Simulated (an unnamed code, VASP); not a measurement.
## Two plane-wave programs on Zn3Bi2

```
Zn Bi
1.0
     4.28317    0.00000    0.00000
     0.00000    4.28317    0.00000
     0.00000    0.00000    6.62717
Zn Bi
3 2
Cartesian
  2.1416 0.0000 6.5786
  0.0000 2.1416 6.5786
  0.0000 0.0000 1.6489
  0.0000 0.0000 4.6918
  2.1416 2.1416 2.1730
```

Change from the starting cell: species swapped into the Cu3Te2 type (P4mm, No. 99).

Alike in both runs: functional PBE; k mesh 10 × 10 × 6; occupations gaussian, width 0.1 eV; no spin polarisation.

The unnamed code relaxed the structure, and its values are those at the end. VASP's run is a single point on that final structure, the one shown.

|  | VASP | unnamed code |
| --- | --- | --- |
| version | VASP 6.6.1 | unnamed code |
| potentials or method | VASP PAW PBE potentials, release 64 (Zn, Bi_d) | scalar-relativistic, plane waves, PAW |
| plane-wave cutoff (eV) | 520 | 420 |
| valence electrons in the cell | 66 | 66 |

```tsv
	VASP	unnamed code	unnamed code less VASP
gap on the k mesh at the Fermi level (eV)	none	none	-
pressure (GPa)	0.0	0.0	-0.06
rms of the force components (eV/Å)	0.006	0.001	-0.0050
```

A gap of «none» marks a metal or a gap that the smearing closes.

Neither program's run includes spin-orbit coupling.

Cost of the runs:

- unnamed code: 197 s of wall time on 1 thread of an AMD EPYC 7R13 (Zen 3), started by `dft run input.yaml --threads 1 --pin off --max-ram 2560MiB --backend cpu --events-out ev --progress --plain --runs-dir out`.

Each run was timed once on a host shared with other jobs, which can slow it. The unnamed code's time covers its whole relaxation, of 5 steps. The unnamed code was a development build.
